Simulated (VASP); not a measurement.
# SnO3 (Pm-3n) in VASP: a series of runs

SnO3 is run at these levels: PBE; tasks: relaxation of cell and atoms.

All numbers are computed with VASP 6.6.1; they aren't measurements. Logs are shortened: lines on timing, memory, paths and dates and some standing lists are left out, and cuts for length are marked.

## 1. The cell of the first run

It takes space group Pm-3n (No. 223, cubic). Conventional cell: a = 4.664 Å, b = 4.664 Å, c = 4.664 Å, α = 90.00°, β = 90.00°, γ = 90.00°. Sn (site symmetry m-3) has 12 O at 2.61 Å within 3.4 Å. Within 3.1 Å of O (site symmetry -4m2) lie 10 O at 2.33 to 2.86 Å and 4 Sn at 2.61 Å.

The cell was generated, and may not be a known phase.

## 2. Relaxation of cell and atoms, PBE

Input file INCAR:

```
  ALGO = Normal
  EDIFF = 1E-7
  EDIFFG = -0.04
  ENCUT = 600
  GGA = PE
  IBRION = 2
  ISIF = 3
  ISMEAR = 0
  LASPH = T
  LCHARG = F
  LREAL = F
  LWAVE = F
  NELM = 60
  NSW = 90
  PREC = Accurate
  SIGMA = 0.1
```

Input file KPOINTS:

```
k-points
0
Gamma
  4 4 4
```

Input file POSCAR:

```
SnO3
1.0
    4.6642684200      0.0000000000      0.0000000000
    0.0000000000      4.6642684200      0.0000000000
    0.0000000000      0.0000000000      4.6642684200
Sn O
2 6
Direct
    0.5000000000      0.5000000000      0.5000000000
    0.0000000000      0.0000000000      0.0000000000
    0.5000000000      0.2500000000      0.0000000000
    0.5000000000      0.7500000000      0.0000000000
    0.2500000000      0.0000000000      0.5000000000
    0.7500000000      0.0000000000      0.5000000000
    0.0000000000      0.5000000000      0.2500000000
    0.0000000000      0.5000000000      0.7500000000
```

Potentials or basis: VASP PAW PBE potentials, release 64 (Sn_d, O).

Started as:

```sh
$ cat potpaw_PBE.64/Sn_d/POTCAR potpaw_PBE.64/O/POTCAR > POTCAR
$ mpirun -np 1 vasp_std > vasp.out
```

OUTCAR:

```text
EDIFF = 1E-7
   EDIFFG = -0.04
   ENCUT = 600
   GGA = PE
   IBRION = 2
   ISIF = 3
   ISMEAR = 0
   LASPH = T
   LREAL = F
   NELM = 60
   NSW = 90
   PREC = Accurate

 ion  position               nearest neighbor table
   1  0.500  0.500  0.500-   3 2.61   4 2.61   5 2.61   6 2.61   7 2.61   8 2.61   3 2.61   4 2.61
                             5 2.61   6 2.61   7 2.61   8 2.61
   2  0.000  0.000  0.000-   3 2.61   4 2.61   5 2.61   6 2.61   7 2.61   8 2.61   5 2.61   6 2.61
                             7 2.61   8 2.61   3 2.61   4 2.61
   3  0.500  0.250  0.000-   1 2.61   2 2.61   1 2.61   2 2.61
   4  0.500  0.750  0.000-   1 2.61   2 2.61   1 2.61   2 2.61
   5  0.250  0.000  0.500-   1 2.61   2 2.61   2 2.61   1 2.61
   6  0.750  0.000  0.500-   1 2.61   2 2.61   2 2.61   1 2.61
   7  0.000  0.500  0.250-   1 2.61   2 2.61   2 2.61   1 2.61
   8  0.000  0.500  0.750-   1 2.61   2 2.61   2 2.61   1 2.61

  LATTYP: Found a simple cubic cell.
 ALAT       =     4.6642684200

  Lattice vectors:

 A1 = (   4.6642684200,   0.0000000000,   0.0000000000)
 A2 = (   0.0000000000,   4.6642684200,   0.0000000000)
 A3 = (   0.0000000000,   0.0000000000,   4.6642684200)

Analysis of symmetry for initial positions (statically):
=====================================================================
 Subroutine PRICEL returns:
 Original cell was already a primitive cell.

 Routine SETGRP: Setting up the symmetry group for a
 simple cubic supercell.

 Subroutine GETGRP returns: Found 48 space group operations
 (whereof 24 operations were pure point group operations)
 out of a pool of 48 trial point group operations.

The static configuration has the point symmetry T_h .
 The point group associated with its full space group is O_h .

Analysis of symmetry for dynamics (positions and initial velocities):
=====================================================================
 Subroutine PRICEL returns:
 Original cell was already a primitive cell.

 Routine SETGRP: Setting up the symmetry group for a
 simple cubic supercell.

 Subroutine GETGRP returns: Found 48 space group operations
 (whereof 24 operations were pure point group operations)
 out of a pool of 48 trial point group operations.

The dynamic configuration has the point symmetry T_h .
 The point group associated with its full space group is O_h .

 Subroutine INISYM returns: Found 48 space group operations
 (whereof 24 operations are pure point group operations),
 and found     1 'primitive' translations

----------------------------------------------------------------------------------------

                                     Primitive cell

  volume of cell :     101.4730

[... 78 lines left out ...]
   ICHARG =      2    charge: 1-file 2-atom 10-const
   ISPIN  =      1    spin polarized calculation?
   LNONCOLLINEAR =      F non collinear calculations
   LSORBIT =      F    spin-orbit coupling
   LASPH  =      T    aspherical Exc in radial PAW
   ENCUT  =  600.0 eV  44.10 Ry    6.64 a.u.   9.32  9.32  9.32*2*pi/ulx,y,z
   NELM   =     60;   NELMIN=  2; NELMDL= -5     # of ELM steps
   EDIFF  = 0.1E-06   stopping-criterion for ELM
   LREAL  =      F    real-space projection
   EDIFFG = -.4E-01   stopping-criterion for IOM
   NSW    =     90    number of steps for IOM
   IBRION =      2    ionic relax: 0-MD 1-quasi-New 2-CG
   NFREE  =      1    steps in history (QN), initial steepest desc. (CG)
   ISIF   =      3    stress and relaxation
   ISYM   =      2    0-nonsym 1-usesym 2-fastsym
   POTIM  = 0.5000    time-step for ionic-motion
   TEBEG  =    0.0;   TEEND  =   0.0 temperature during run
   PSTRESS=    0.0 pullay stress
   NELECT =      64.0000    total number of electrons
   NUPDOWN=      -1.0000    fix difference up-down
   EMIN   =  10.00;   EMAX   =-10.00  energy-range for DOS
   EFERMI =   0.00;   METHOD = LEGACY
   ISMEAR =     0;   SIGMA  =   0.10  broadening in eV -4-tet -1-fermi 0-gaus
   EFERMI_NEDOS =   21; number of points for ismear=-14 and -15
   IALGO  =     38    algorithm
   IMIX   =      4    mixing-type and parameters
     AMIX     =   0.40;   BMIX     =  1.00
     AMIX_MAG =   1.60;   BMIX_MAG =  1.00
  volume/ion in A,a.u.               =      12.68        85.60
  Fermi-wavevector in a.u.,A,eV,Ry     =   1.403949  2.653079 26.818068  1.971072
  Thomas-Fermi vector in A             =   2.526560
   LORBIT       =      0    0 simple, 1 ext, 2 COOP (PROOUT), +10 PAW based schemes
   GGA     = PE    functional components
   LHFCALC =     F    Hartree Fock is set to
   AEXX    =    0.0000 exact exchange contribution
   IVDW    =     0    specifies the selected vdW correction
   LEPSILON=     F    determine dielectric tensor
   LRPA    =     F    only Hartree local field effects (RPA)
 conjugate gradient relaxation of ions
 non-spin polarized calculation
 Gauss-broadening in eV      SIGMA  =   0.10
  energy-cutoff  :      600.00
  volume of cell :      101.47
 maximum number of plane-waves:      3448
 NGX is ok and might be reduce to    40

--------------------------------------- Ionic step        1  -------------------------------------------

 number of electron      64.0000008 magnetization

 Free energy of the ion-electron system (eV)
  ---------------------------------------------------
  ext. energy  EPLUGINS =         0.00000000
  ---------------------------------------------------
  free energy    TOTEN  =       -36.02127720 eV

  energy without entropy =      -36.00497786  energy(sigma->0) =      -36.01312753

------------------------ aborting loop because EDIFF is reached ----------------------------------------

  FORCE on cell =-STRESS in cart. coord.  units (eV):
  Direction    XX          YY          ZZ          XY          YZ          ZX
  --------------------------------------------------------------------------------------
  -------------------------------------------------------------------------------------
  Total      -17.1032065    -17.1032065    -17.1032065      0.0000000      0.0000000     -0.0000000
  in kB     -270.0458549   -270.0458549   -270.0458549      0.0000000      0.0000000     -0.0000000
  external PRESSURE =    -270.0458549 kB  Pullay stress =       0.0000000 kB
[... 71 lines left out ...]
--------------------------------------- Ionic step        3  -------------------------------------------

 number of electron      63.9999987 magnetization

 Free energy of the ion-electron system (eV)
  ---------------------------------------------------
  ext. energy  EPLUGINS =         0.00000000
  ---------------------------------------------------
  free energy    TOTEN  =       -39.01778820 eV

  energy without entropy =      -39.00295417  energy(sigma->0) =      -39.01037119

 E-fermi :   8.2473     XC(G=0): -12.6141

 val. band max:        8.2215884874   @ k =   0.2500   0.2500   0.0000
 cond. band min:       8.3205746010   @ k =   0.2500   0.2500   0.2500
 fundamental gap:      0.0989861135
 Fermi energy:         8.2472703225

 k-point     1 :       0.0000    0.0000    0.0000
  band No.  band energies     occupation
      1     -13.4474      2.00000
      2     -13.4474      2.00000
      3     -13.0819      2.00000
      4     -13.0819      2.00000
      5     -13.0819      2.00000
      6     -13.0513      2.00000
[... 434 lines left out ...]
  FREE ENERGIE OF THE ION-ELECTRON SYSTEM (eV)
  ---------------------------------------------------
  free  energy   TOTEN  =       -39.0177882020 eV

  energy  without entropy=      -39.0029541715  energy(sigma->0) =      -39.01037119

 reached required accuracy - stopping structural energy minimisation
```

OSZICAR:

```text
N       E                     dE             d eps       ncg     rms          rms(c)
DAV:   1     0.885653357243E+03    0.88565E+03   -0.33668E+04   826   0.261E+03
DAV:   2     0.105098933438E+03   -0.78055E+03   -0.75729E+03   858   0.738E+02
DAV:   3    -0.298528361287E+02   -0.13495E+03   -0.12693E+03   868   0.236E+02
[... 32 lines left out ...]
DAV:   6    -0.390177907024E+02    0.18211E-03   -0.26987E-04   896   0.142E-01    0.155E-02
DAV:   7    -0.390177895394E+02    0.11630E-05   -0.26034E-05  1062   0.445E-02    0.819E-03
DAV:   8    -0.390177883992E+02    0.11402E-05   -0.44037E-06   896   0.160E-02    0.669E-04
DAV:   9    -0.390177882584E+02    0.14079E-06   -0.17686E-07   588   0.563E-03    0.389E-04
DAV:  10    -0.390177882020E+02    0.56435E-07   -0.54587E-08   446   0.259E-03
   3 F= -.39017788E+02 E0= -.39010371E+02  d E =-.299651E+01
```

Run time: 1.8 min. Hardware: 1 thread of AMD EPYC 7R13 (Zen 3), shared host; peak memory 0.24 GiB.

Results:

| Quantity | Value |
| --- | --- |
| Free energy | -39.0178 eV |
| Relaxed volume | 9.42 Å³/atom |
| Relaxed cell | a = 4.224 Å, b = 4.224 Å, c = 4.224 Å, α = 90.00°, β = 90.00°, γ = 90.00° |
| Space group after relaxing (to 0.1 Å) | Pm-3n (No. 223) |
| Energy gained by relaxing | 374.6 meV/atom |
| Ionic steps | 3 |
| Pressure after relaxing | 0.1 GPa |
| Band gap on the k mesh | zero (bands 32 and 33 overlap by 1.44 eV) |

The path:
```csv
step,energy change (eV),largest force (eV/Å),pressure (GPa),volume (Å³)
1,0.0000,0.0000,-27.00,101.47
2,-2.9558,0.0000,6.12,73.20
3,-2.9965,0.0000,0.11,75.36
```

Final structure:
```xyz
8
Lattice="4.2239 0.0000 0.0000 0.0000 4.2239 0.0000 0.0000 0.0000 4.2239" Properties=species:S:1:pos:R:3 pbc="T T T"
Sn    2.1119    2.1119    2.1119
Sn    0.0000    0.0000    0.0000
O     2.1119    1.0560    0.0000
O     2.1119    3.1679    0.0000
O     1.0560    0.0000    2.1119
O     3.1679    0.0000    2.1119
O     0.0000    2.1119    1.0560
O     0.0000    2.1119    3.1679
```

Caveat: the volume moved by over 15 % at a fixed basis, so the end points are rough; spin-orbit coupling is left out, which moves the levels of the heavy elements.

## 3. Relaxation of cell and atoms, PBE

This run uses another cell than the first one, of 9.43 Å³/atom.

Input file INCAR:

```
ALGO = Normal
EDIFF = 1E-6
EDIFFG = -0.01
ENCUT = 600
GGA = PE
IBRION = 2
ISIF = 3
ISMEAR = 0
LASPH = T
LCHARG = F
LREAL = F
LWAVE = F
NELM = 100
NSW = 100
PREC = Accurate
SIGMA = 0.1
```

Input file KPOINTS:

```
k-points
0
Gamma
  10 10 10
```

Edit POSCAR of step 2 so:

```diff
@@ -2,5 +2,5 @@
 1.0
-    4.6642684200      0.0000000000      0.0000000000
-    0.0000000000      4.6642684200      0.0000000000
-    0.0000000000      0.0000000000      4.6642684200
+    4.2250431994      0.0000000000      0.0000000000
+    0.0000000000      4.2250431994      0.0000000000
+    0.0000000000      0.0000000000      4.2250431994
 Sn O
```

Potentials or basis: VASP PAW PBE potentials, release 64 (Sn_d, O).

Started as:

```sh
$ cat potpaw_PBE.64/Sn_d/POTCAR potpaw_PBE.64/O/POTCAR > POTCAR
$ mpirun -np 1 vasp_std > vasp.out
```

OUTCAR:

```text
EDIFF = 1E-6
   EDIFFG = -0.01
   ENCUT = 600
   GGA = PE
   IBRION = 2
   ISIF = 3
   ISMEAR = 0
   LASPH = T
   LREAL = F
   NELM = 100
   NSW = 100
   PREC = Accurate

 ion  position               nearest neighbor table
   1  0.500  0.500  0.500-   3 2.36   4 2.36   5 2.36   6 2.36   7 2.36   8 2.36   3 2.36   4 2.36
                             5 2.36   6 2.36   7 2.36   8 2.36   2 3.66   2 3.66   2 3.66   2 3.66
   2  0.000  0.000  0.000-   3 2.36   4 2.36   5 2.36   6 2.36   7 2.36   8 2.36   5 2.36   6 2.36
                             7 2.36   8 2.36   3 2.36   4 2.36   1 3.66   1 3.66   1 3.66   1 3.66
   3  0.500  0.250  0.000-   1 2.36   2 2.36   1 2.36   2 2.36
   4  0.500  0.750  0.000-   1 2.36   2 2.36   1 2.36   2 2.36
   5  0.250  0.000  0.500-   1 2.36   2 2.36   2 2.36   1 2.36
   6  0.750  0.000  0.500-   1 2.36   2 2.36   2 2.36   1 2.36
   7  0.000  0.500  0.250-   1 2.36   2 2.36   2 2.36   1 2.36
   8  0.000  0.500  0.750-   1 2.36   2 2.36   2 2.36   1 2.36

  LATTYP: Found a simple cubic cell.
[... 291 lines left out ...]

 E-fermi :   7.9132     XC(G=0): -12.6352

 val. band max:        7.9104376620   @ k =   0.3000   0.2000   0.0000
 cond. band min:       7.9266389265   @ k =   0.1000   0.1000   0.0000
 fundamental gap:      0.0162012645
 Fermi energy:         7.9131630280

 k-point     1 :       0.0000    0.0000    0.0000
  band No.  band energies     occupation
      1     -13.4245      2.00000
      2     -13.4245      2.00000
      3     -13.0576      2.00000
      4     -13.0576      2.00000
      5     -13.0576      2.00000
      6     -13.0261      2.00000
[... 973 lines left out ...]
     37      15.7425      0.00000
     38      16.9258      0.00000

 [... further k-points ...]

------------------------ aborting loop because EDIFF is reached ----------------------------------------

  FORCE on cell =-STRESS in cart. coord.  units (eV):
  Direction    XX          YY          ZZ          XY          YZ          ZX
  --------------------------------------------------------------------------------------
  -------------------------------------------------------------------------------------
  Total       -0.0060105     -0.0060105     -0.0060105      0.0000000     -0.0000000      0.0000000
  in kB       -0.1282413     -0.1282413     -0.1282413      0.0000000     -0.0000000      0.0000000
  external PRESSURE =      -0.1282413 kB  Pullay stress =       0.0000000 kB
[... 23 lines left out ...]
  FREE ENERGIE OF THE ION-ELECTRON SYSTEM (eV)
  ---------------------------------------------------
  free  energy   TOTEN  =       -38.9652798035 eV

  energy  without entropy=      -38.9565320023  energy(sigma->0) =      -38.96090590

 reached required accuracy - stopping structural energy minimisation
```

Run time: 5.3 min. Hardware: 1 thread of AMD EPYC 7R13 (Zen 3), shared host; peak memory 0.28 GiB.

Results:

```
Free energy                           : -38.9653 eV
Relaxed volume                        : 9.39 Å³/atom
Relaxed cell                          : a = 4.219 Å, b = 4.219 Å, c = 4.219 Å, α = 90.00°, β = 90.00°, γ = 90.00°
Space group after relaxing (to 0.1 Å) : Pm-3n (No. 223)
Energy gained by relaxing             : 0.1 meV/atom
Ionic steps                           : 3
Pressure after relaxing               : 0.0 GPa
Band gap on the k mesh                : zero (bands 32 and 33 overlap by 1.72 eV)
```

Step by step:
```csv
step,energy change (eV),largest force (eV/Å),pressure (GPa),volume (Å³)
1,0.0000,0.0000,-0.82,75.42
2,-0.0005,0.0000,0.50,74.90
3,-0.0008,0.0000,-0.01,75.09
```

Final structure:
```xyz
8
Lattice="4.2189 0.0000 0.0000 0.0000 4.2189 0.0000 0.0000 0.0000 4.2189" Properties=species:S:1:pos:R:3 pbc="T T T"
Sn    2.1094    2.1094    2.1094
Sn    0.0000    0.0000    0.0000
O     2.1094    1.0547    0.0000
O     2.1094    3.1642    0.0000
O     1.0547    0.0000    2.1094
O     3.1642    0.0000    2.1094
O     0.0000    2.1094    1.0547
O     0.0000    2.1094    3.1642
```

Caveat: spin-orbit coupling is left out, which moves the levels of the heavy elements.

The gap in the log of VASP goes by the Fermi energy; the results here count the filled bands.